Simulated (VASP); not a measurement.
# ZnSe (F-43m) in VASP: further runs

ZnSe is run at these levels: PBE0, r2SCANh; tasks: single point.

Program: VASP 6.6.1. These are calculated values, not measurements. Logs are shortened: lines on timing, memory, paths and dates and some standing lists are left out, and cuts for length are marked.

### 1 The cell of the first run

It takes space group F-43m (No. 216, cubic). The conventional cell has a = 5.668 Å, b = 5.668 Å, c = 5.668 Å, α = 90.00°, β = 90.00°, γ = 90.00°. Within 3.2 Å of Zn (site symmetry -43m) lie 4 Se at 2.45 Å. Within 3.2 Å of Se (site symmetry -43m) lie 4 Zn at 2.45 Å.

### 2 Single point, PBE0

Contents of POSCAR:

```
ZnSe
1.0
    0.0000000000      2.8338000000      2.8338000000
    2.8338000000      0.0000000000      2.8338000000
    2.8338000000      2.8338000000      0.0000000000
Zn Se
1 1
Direct
    0.0000000000      0.0000000000      0.0000000000
    0.2500000000      0.2500000000      0.2500000000
```

Contents of INCAR.step1:

```
SYSTEM = ZnSe
PREC = Accurate ; ENCUT = 400
EDIFF = 1E-5 ; ISMEAR = 0
SIGMA = 0.01 ; LREAL = .False.
LASPH = .True. ; NELM = 120
ALGO = Normal ; ISIF = 2
LWAVE = .True. ; LCHARG = .False.
GGA = PE ; NBANDS = 16
GGA_COMPAT = .False.
```

Contents of INCAR.step2:

```
SYSTEM = ZnSe
PREC = Accurate ; ENCUT = 400
EDIFF = 1E-6 ; ISMEAR = 0
SIGMA = 0.01 ; LREAL = .False.
LASPH = .True. ; NELM = 120
ALGO = Normal ; ISIF = 2
LWAVE = .False. ; LCHARG = .False.
GGA = PE ; LHFCALC = .True.
AEXX = 0.25 ; PRECFOCK = Normal
ISTART = 1 ; NBANDS = 16
GGA_COMPAT = .False.
```

Contents of KPOINTS:

```
regular mesh
0
Gamma
  4 4 4
  0 0 0
```

Potentials or basis: VASP PAW PBE potentials, release 64 (Zn, Se).

The run is started by

```sh
$ cat potpaw_PBE.64/Zn/POTCAR potpaw_PBE.64/Se/POTCAR > POTCAR
$ cp INCAR.step1 INCAR
$ mpirun -np 1 vasp_std > vasp.out
$ cp INCAR.step2 INCAR
$ mpirun -np 1 vasp_std > vasp.out
```

OUTCAR:

```text
SYSTEM = ZnSe
   PREC = Accurate
   ENCUT = 400
   EDIFF = 1E-6
   ISMEAR = 0
   LREAL = .False.
   LASPH = .True.
   NELM = 120
   ISIF = 2
   GGA = PE
   LHFCALC = .True.
   AEXX = 0.25
   PRECFOCK = Normal
   ISTART = 1

 ion  position               nearest neighbor table
   1  0.000  0.000  0.000-   2 2.45   2 2.45   2 2.45   2 2.45
   2  0.250  0.250  0.250-   1 2.45   1 2.45   1 2.45   1 2.45

  LATTYP: Found a face centered cubic cell.
 ALAT       =     5.6676000000

  Lattice vectors:

 A1 = (   0.0000000000,   2.8338000000,   2.8338000000)
 A2 = (   2.8338000000,   0.0000000000,   2.8338000000)
 A3 = (   2.8338000000,   2.8338000000,   0.0000000000)

Analysis of symmetry for initial positions (statically):
=====================================================================
 Subroutine PRICEL returns:
 Original cell was already a primitive cell.

 Routine SETGRP: Setting up the symmetry group for a
 face centered cubic supercell.

 Subroutine GETGRP returns: Found 24 space group operations
 (whereof 24 operations were pure point group operations)
 out of a pool of 48 trial point group operations.

The static configuration has the point symmetry T_d .

Analysis of symmetry for dynamics (positions and initial velocities):
=====================================================================
 Subroutine PRICEL returns:
 Original cell was already a primitive cell.

 Routine SETGRP: Setting up the symmetry group for a
 face centered cubic supercell.

 Subroutine GETGRP returns: Found 24 space group operations
 (whereof 24 operations were pure point group operations)
 out of a pool of 48 trial point group operations.

The dynamic configuration has the point symmetry T_d .

 Subroutine INISYM returns: Found 24 space group operations
 (whereof 24 operations are pure point group operations),
 and found     1 'primitive' translations

----------------------------------------------------------------------------------------

                                     Primitive cell

  volume of cell :      45.5132

  direct lattice vectors                    reciprocal lattice vectors
     0.000000000  2.833800000  2.833800000    -0.176441527  0.176441527  0.176441527
     2.833800000  0.000000000  2.833800000     0.176441527 -0.176441527  0.176441527
     2.833800000  2.833800000  0.000000000     0.176441527  0.176441527 -0.176441527

  length of vectors
     4.007598393  4.007598393  4.007598393     0.305605690  0.305605690  0.305605690

  position of ions in fractional coordinates (direct lattice)
     0.000000000  0.000000000  0.000000000
     0.250000000  0.250000000  0.250000000

  ion indices of the primitive-cell ions
   primitive index   ion index
                 1           1
                 2           2

----------------------------------------------------------------------------------------

 KPOINTS: regular mesh

Automatic generation of k-mesh.
 Grid dimensions read from file:
 generate k-points for:    4    4    4

 Generating k-lattice:

  Cartesian coordinates                     Fractional coordinates (reciprocal lattice)
    -0.044110382  0.044110382  0.044110382     0.250000000  0.000000000  0.000000000
     0.044110382 -0.044110382  0.044110382     0.000000000  0.250000000  0.000000000
     0.044110382  0.044110382 -0.044110382     0.000000000  0.000000000  0.250000000

  Length of vectors
     0.076401422  0.076401422  0.076401422

  Shift w.r.t. Gamma in fractional coordinates (k-lattice)
     0.000000000  0.000000000  0.000000000

 Subroutine IBZKPT returns following result:
 ===========================================

 Found      8 irreducible k-points:

 Following reciprocal coordinates:
            Coordinates               Weight
  0.000000  0.000000  0.000000      1.000000
  0.250000  0.000000  0.000000      8.000000
  0.500000  0.000000  0.000000      4.000000
  0.250000  0.250000  0.000000      6.000000
  0.500000  0.250000  0.000000     24.000000
 -0.250000  0.250000  0.000000     12.000000
  0.500000  0.500000  0.000000      3.000000
 -0.250000  0.500000  0.250000      6.000000
   k-points           NKPTS =      8   k-points in BZ     NKDIM =     64   number of bands    NBANDS=     16
   number of dos      NEDOS =    301   number of ions     NIONS =      2
   total plane-waves  NPLWV =  21952
   dimension x,y,z NGX =    28 NGY =   28 NGZ =   28
   dimension x,y,z NGXF=    56 NGYF=   56 NGZF=   56
   ions per type =               1   1
   NGX,Y,Z   is equivalent  to a cutoff of  11.62, 11.62, 11.62 a.u.
   NGXF,Y,Z  is equivalent  to a cutoff of  23.23, 23.23, 23.23 a.u.
 SYSTEM =  ZnSe
   PREC   = accura    normal or accurate (medium, high low for compatibility)
   ISTART =      1    job   : 0-new  1-cont  2-samecut
   ICHARG =      0    charge: 1-file 2-atom 10-const
   ISPIN  =      1    spin polarized calculation?
   LNONCOLLINEAR =      F non collinear calculations
   LSORBIT =      F    spin-orbit coupling
   LASPH  =      T    aspherical Exc in radial PAW
   ENCUT  =  400.0 eV  29.40 Ry    5.42 a.u.   6.54  6.54  6.54*2*pi/ulx,y,z
   NELM   =    120;   NELMIN=  2; NELMDL=  0     # of ELM steps
   EDIFF  = 0.1E-05   stopping-criterion for ELM
   LREAL  =      F    real-space projection
   EDIFFG = 0.1E-04   stopping-criterion for IOM
   NSW    =      0    number of steps for IOM
   IBRION =     -1    ionic relax: 0-MD 1-quasi-New 2-CG
   NFREE  =      0    steps in history (QN), initial steepest desc. (CG)
   ISIF   =      2    stress and relaxation
   ISYM   =      3    0-nonsym 1-usesym 2-fastsym
   POTIM  = 0.5000    time-step for ionic-motion
   TEBEG  =    0.0;   TEEND  =   0.0 temperature during run
   PSTRESS=    0.0 pullay stress
   NELECT =      18.0000    total number of electrons
   NUPDOWN=      -1.0000    fix difference up-down
   EMIN   =  10.00;   EMAX   =-10.00  energy-range for DOS
   EFERMI =   0.00;   METHOD = LEGACY
   ISMEAR =     0;   SIGMA  =   0.01  broadening in eV -4-tet -1-fermi 0-gaus
   EFERMI_NEDOS =   21; number of points for ismear=-14 and -15
   IALGO  =     38    algorithm
   IMIX   =      1    mixing-type and parameters
     AMIX     =   0.40;   BMIX     =  1.00
     AMIX_MAG =   1.60;   BMIX_MAG =  1.00
  volume/ion in A,a.u.               =      22.76       153.57
  Fermi-wavevector in a.u.,A,eV,Ry     =   1.201673  2.270834 19.647073  1.444019
  Thomas-Fermi vector in A             =   2.337476
   LORBIT       =      0    0 simple, 1 ext, 2 COOP (PROOUT), +10 PAW based schemes
   GGA     = PE    functional components
   LHFCALC =     T    Hartree Fock is set to
   PRECFOCK=normal    Normal, Fast or Accurate (Low or Medium for compatibility)
   ENCUT4O =  -1.0   cutoff for four orbital integrals eV
   NKREDX  =     1    reduce k-point grid by
   NKREDY  =     1    reduce k-point grid by
   NKREDZ  =     1    reduce k-point grid by
   AEXX    =    0.2500 exact exchange contribution
   HFSCREEN=    0.0000 screening length (either q_TF or 0.3 A-1)
   HFSCREENC=   0.0000 screening length for correlation (either q_TF or 0.3 A-1)
   ENCUTFOCK=  -1.0 apply spherical cutoff to Coloumb kernel
   IVDW    =     0    specifies the selected vdW correction
   LEPSILON=     F    determine dielectric tensor
   LRPA    =     F    only Hartree local field effects (RPA)
 non-spin polarized calculation
 Gauss-broadening in eV      SIGMA  =   0.01
  energy-cutoff  :      400.00
  volume of cell :       45.51
 maximum number of plane-waves:       869
 NGX is ok and might be reduce to    28

 number of electron      18.0000014 magnetization

 Free energy of the ion-electron system (eV)
  ---------------------------------------------------
  ext. energy  EPLUGINS =         0.00000000
  ---------------------------------------------------
  free energy    TOTEN  =        -7.95038031 eV

  energy without entropy =       -7.95038031  energy(sigma->0) =       -7.95038031

 E-fermi :   0.6766     XC(G=0):  -7.3507

 val. band max:        0.5888685011   @ k =   0.0000   0.0000   0.0000
 cond. band min:       3.7245362642   @ k =   0.0000   0.0000   0.0000
 fundamental gap:      3.1356677632
 Fermi energy:         0.6765885439

 k-point     1 :       0.0000    0.0000    0.0000
  band No.  band energies     occupation
      1     -13.8250      2.00000
      2      -7.6381      2.00000
      3      -7.6381      2.00000
      4      -7.6381      2.00000
      5      -7.3083      2.00000
      6      -7.3083      2.00000
      7       0.5889      2.00000
      8       0.5889      2.00000
      9       0.5889      2.00000
     10       3.7245      0.00000
     11       8.2817      0.00000
     12       8.2817      0.00000
     13       8.2817      0.00000
     14      12.6090      0.00000
     15      14.0658      0.00000
     16      14.0658      0.00000

 k-point     2 :       0.2500    0.0000    0.0000
  band No.  band energies     occupation
      1     -13.4266      2.00000
      2      -7.5915      2.00000
      3      -7.5915      2.00000
      4      -7.5276      2.00000
      5      -7.3084      2.00000
      6      -7.3084      2.00000
      7      -2.6658      2.00000
      8       0.0867      2.00000
      9       0.0867      2.00000
     10       5.2003      0.00000
     11       8.9439      0.00000
     12       8.9439      0.00000
     13       9.0755      0.00000
     14      12.9713      0.00000
     15      12.9713      0.00000
     16      13.2362      0.00000

 k-point     3 :       0.5000    0.0000    0.0000
  band No.  band energies     occupation
      1     -12.9603      2.00000
      2      -7.5574      2.00000
      3      -7.5574      2.00000
      4      -7.2942      2.00000
      5      -7.2942      2.00000
      6      -7.1234      2.00000
      7      -4.9986      2.00000
      8      -0.3326      2.00000
      9      -0.3326      2.00000
     10       4.9723      0.00000
     11       8.8336      0.00000
     12       8.8336      0.00000
     13      11.0639      0.00000
     14      13.6698      0.00000
     15      15.8730      0.00000
     16      15.8730      0.00000

 k-point     4 :       0.2500    0.2500    0.0000
  band No.  band energies     occupation
      1     -13.2932      2.00000
      2      -7.5808      2.00000
      3      -7.5374      2.00000
      4      -7.5374      2.00000
      5      -7.3263      2.00000
      6      -7.2871      2.00000
      7      -2.4712      2.00000
      8      -0.7396      2.00000
      9      -0.7396      2.00000
     10       6.2948      0.00000
     11       6.4647      0.00000
     12      10.6573      0.00000
     13      10.6573      0.00000
     14      10.6985      0.00000
     15      14.9831      0.00000
     16      16.6085      0.00000

 k-point     5 :       0.5000    0.2500    0.0000
  band No.  band energies     occupation
      1     -12.8249      2.00000
      2      -7.5328      2.00000
      3      -7.4856      2.00000
      4      -7.3817      2.00000
      5      -7.2855      2.00000
      6      -7.1135      2.00000
      7      -4.3619      2.00000
      8      -2.0134      2.00000
      9      -1.1047      2.00000
     10       6.1063      0.00000
     11       8.1050      0.00000
     12      10.0206      0.00000
     13      10.9372      0.00000
     14      13.7805      0.00000
     15      16.0407      0.00000
     16      16.8785      0.00000

 k-point     6 :      -0.2500    0.2500    0.0000
  band No.  band energies     occupation
      1     -12.9816      2.00000
      2      -7.5398      2.00000
      3      -7.5319      2.00000
      4      -7.3521      2.00000
      5      -7.3197      2.00000
      6      -7.2206      2.00000
      7      -3.8775      2.00000
      8      -2.1234      2.00000
      9      -0.3722      2.00000
     10       6.6595      0.00000
     11       8.8338      0.00000
     12       9.2725      0.00000
     13       9.8972      0.00000
     14      12.3429      0.00000
     15      14.7779      0.00000
     16      16.8931      0.00000

 k-point     7 :       0.5000    0.5000    0.0000
  band No.  band energies     occupation
      1     -12.6699      2.00000
      2      -7.5198      2.00000
      3      -7.4161      2.00000
      4      -7.4161      2.00000
      5      -7.2656      2.00000
      6      -7.0784      2.00000
      7      -4.5916      2.00000
      8      -1.7414      2.00000
      9      -1.7414      2.00000
     10       5.1644      0.00000
     11       5.8259      0.00000
     12      13.5242      0.00000
     13      14.1696      0.00000
     14      14.1696      0.00000
     15      16.6839      0.00000
     16      17.1668      0.00000

 k-point     8 :      -0.2500    0.5000    0.2500
  band No.  band energies     occupation
      1     -12.6660      2.00000
      2      -7.5015      2.00000
      3      -7.4657      2.00000
      4      -7.3436      2.00000
      5      -7.3186      2.00000
      6      -6.9672      2.00000
      7      -4.3757      2.00000
      8      -2.4316      2.00000
      9      -2.2112      2.00000
     10       7.7597      0.00000
     11       8.2340      0.00000
     12       9.5455      0.00000
     13      10.0987      0.00000
     14      14.6282      0.00000
     15      16.6391      0.00000
     16      16.7975      0.00000

------------------------ aborting loop because EDIFF is reached ----------------------------------------

  FORCE on cell =-STRESS in cart. coord.  units (eV):
  Direction    XX          YY          ZZ          XY          YZ          ZX
  --------------------------------------------------------------------------------------
  -------------------------------------------------------------------------------------
  Total        0.2492521      0.2492521      0.2492521      0.0000000      0.0000000     -0.0000000
  in kB        8.7742854      8.7742854      8.7742854      0.0000000      0.0000000     -0.0000000
  external PRESSURE =       8.7742854 kB  Pullay stress =       0.0000000 kB

 VOLUME and BASIS-vectors are now :
 -----------------------------------------------------------------------------
  energy-cutoff  :      400.00
  volume of cell :       45.51
      direct lattice vectors                 reciprocal lattice vectors
     0.000000000  2.833800000  2.833800000    -0.176441527  0.176441527  0.176441527
     2.833800000  0.000000000  2.833800000     0.176441527 -0.176441527  0.176441527
     2.833800000  2.833800000  0.000000000     0.176441527  0.176441527 -0.176441527

 POSITION                                       TOTAL-FORCE (eV/Angst)
 -----------------------------------------------------------------------------------
      0.00000      0.00000      0.00000         0.000000      0.000000      0.000000
      1.41690      1.41690      1.41690        -0.000000     -0.000000     -0.000000
 -----------------------------------------------------------------------------------
    total drift:                                0.000200      0.000179      0.000121

  FREE ENERGIE OF THE ION-ELECTRON SYSTEM (eV)
  ---------------------------------------------------
  free  energy   TOTEN  =        -7.9503803054 eV

  energy  without entropy=       -7.9503803054  energy(sigma->0) =       -7.95038031
```

Wall time 7.9 min (1 thread of Intel Xeon 8481C, shared host); peak memory 0.17 GiB.

Results:

| Property | Result |
| --- | --- |
| Free energy | -7.9504 eV |
| Pressure | 0.9 GPa |
| Band gap on the k mesh | 3.14 eV |

Caveat: the k points lie up to 0.48 Å⁻¹ apart; the PAW data sets were made with another functional, which shifts forces and pressure a little.

### 3 Single point, r2SCANh

POSCAR is that of step 2.

Contents of INCAR.step1:

```
SYSTEM = ZnSe
PREC = Accurate ; ENCUT = 440
EDIFF = 1E-5 ; ISMEAR = 0
SIGMA = 0.01 ; LREAL = .FALSE.
LASPH = .TRUE. ; NELM = 120
ALGO = Normal ; ISIF = 2
LWAVE = .TRUE. ; LCHARG = .FALSE.
NBANDS = 16 ; GGA = PE
GGA_COMPAT = .FALSE.
```

Contents of INCAR.step2:

```
SYSTEM = ZnSe
PREC = Accurate ; ENCUT = 440
EDIFF = 1E-6 ; ISMEAR = 0
SIGMA = 0.01 ; LREAL = .FALSE.
LASPH = .TRUE. ; NELM = 120
ALGO = Normal ; ISIF = 2
LWAVE = .FALSE. ; LCHARG = .FALSE.
METAGGA = R2SCAN ; LHFCALC = .TRUE.
AEXX = 0.1 ; LMIXTAU = .TRUE.
PRECFOCK = Normal ; NBANDS = 16
ISTART = 1 ; GGA_COMPAT = .FALSE.
```

Contents of KPOINTS:

```
regular mesh
0
G
  4 4 4
  0 0 0
```

Potentials or basis: VASP PAW PBE potentials, release 64 (Zn, Se).

The run is started by

```sh
$ cat potpaw_PBE.64/Zn/POTCAR potpaw_PBE.64/Se/POTCAR > POTCAR
$ cp INCAR.step1 INCAR
$ mpirun -np 1 vasp_std > vasp.out
$ cp INCAR.step2 INCAR
$ mpirun -np 1 vasp_std > vasp.out
```

Run time: 11 min. Hardware: 1 thread of Intel Xeon 8481C, shared host; peak memory 0.17 GiB.

Results (log left out):

| Item | Value |
| --- | --- |
| Free energy | -23.8648 eV |
| Pressure | 0.0 GPa |
| Band gap on the k mesh | 2.50 eV |

Levels at points of the mesh, in eV from the valence-band top:
```csv
k point,band 7,band 8,band 9,band 10,band 11,band 12
"(0.00, 0.00, 0.00)",0.00,0.00,0.00,2.50,7.00,7.00
"(0.50, 0.00, 0.00)",-5.44,-0.90,-0.90,3.70,7.53,7.53
"(0.50, 0.50, 0.00)",-4.98,-2.28,-2.28,3.90,4.51,12.27
```

Caveat: the k points lie up to 0.48 Å⁻¹ apart; the PAW data sets were made with another functional, which shifts forces and pressure a little.
